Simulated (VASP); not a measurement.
Write the native input for VASP 6.6.1 that does the following.

* Task: single point
* Functional: PBE
* Potentials or basis: VASP PAW PBE potentials, release 64 (H)
* Cutoff: 520 eV
* k mesh: 1 × 1 × 1
* Occupations: gaussian, width 0.01 eV
* Spin: no spin polarisation
* Dipole correction: no
* Further INCAR settings: ALGO = Normal; EDIFF = 1e-06; NBANDS = 8

The structure of H2 lies in POSCAR:

```
H
1.0
   10.0000000000      0.0000000000      0.0000000000
    0.0000000000     10.3000000000      0.0000000000
    0.0000000000      0.0000000000     10.6000000000
H
2
Direct
    0.5000000000      0.4854368932      0.4353657170
    0.5000000000      0.4854368932      0.5080305094
```

One way to write it, as run:

INCAR

```
SYSTEM = H
ALGO = Normal
EDIFF = 1E-6
ENCUT = 520
GGA = PE
ISIF = 2
ISMEAR = 0
LASPH = .True.
LCHARG = .True.
LELF = .True.
LREAL = .False.
LVHAR = .True.
LWAVE = .False.
NBANDS = 8
NELM = 60
PREC = Accurate
SIGMA = 0.01
```

KPOINTS

```
k-points
0
Gamma
  1 1 1
  0 0 0
```

Potentials or basis: VASP PAW PBE potentials, release 64 (H).

Run with:

```console
$ cat potpaw_PBE.64/H/POTCAR > POTCAR
$ mpirun -np 1 vasp_gam > vasp.out
```

It gave:

```yaml
Largest_force: 0.657 eV/Å
Gap_between_the_frontier_levels: 10.05 eV
```

Wall time 62 s on 1 thread of Intel Xeon 6975P-C (shared host), peak memory 0.82 GiB.
